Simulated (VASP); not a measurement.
Input of a VASP 6.6.1 run:

The input INCAR:

```
PREC = Accurate
ENCUT = 520
EDIFF = 1E-6
ISMEAR = -1
SIGMA = 0.1
LREAL = F
LASPH = T
NELM = 120
ALGO = Normal
ISIF = 2
LWAVE = F
LCHARG = F
GGA = PE
NBANDS = 48
GGA_COMPAT = F
```

KPOINTS

```
regular mesh
0
Gamma
  3 3 2
```

The input POSCAR:

```
Cs2Hg2F5
1.0
    4.6127240000      0.0000000000      0.0000000000
    0.0000000000      4.6127240000      0.0000000000
    0.0000000000      0.0000000000      9.2254480000
Cs Hg F
2 2 5
Direct
    0.0004023653     -0.0129706438      0.0040524861
    0.0004103866      0.0116688100      0.4878320272
    0.5003733152      0.5163762237      0.2526984055
    0.5003772175      0.4404109155      0.7418348681
    0.0003733152      0.5153772478      0.2781750003
    0.5003887074      0.0176893306      0.2619254913
    0.5003730984      0.5435278590     -0.0025001496
    0.0003730984      0.4157153127      0.7510383236
    0.5004012813      0.9262398964      0.6620310472
```

Potentials or basis: VASP PAW PBE potentials, release 64 (Cs_sv, Hg, F).

Command:

```sh
$ cat potpaw_PBE.64/Cs_sv/POTCAR potpaw_PBE.64/Hg/POTCAR potpaw_PBE.64/F/POTCAR > POTCAR
$ mpirun -np 1 vasp_std > vasp.out
```

**Question.** Predict the largest force.

**Answer.** 0.201 eV/Å.

**Question.** Predict the pressure.

**Answer.** 3.0 GPa.

Stress tensor (GPa, compression positive):
```
 4.06  0.00  0.00
 0.00  2.94 -0.15
 0.00 -0.15  2.06
```

Caveat: the k points lie up to 0.45 Å⁻¹ apart, too coarse for converged energies and pressures of a metal; an odd number of electrons without spin polarisation forces a metal; a magnetic or distorted state may lie lower.

The PBE single point behind this (9 atoms in its input) took 1.7 min of wall time on one MPI rank of Intel Xeon 8481C. The host was shared, so the time is rough.
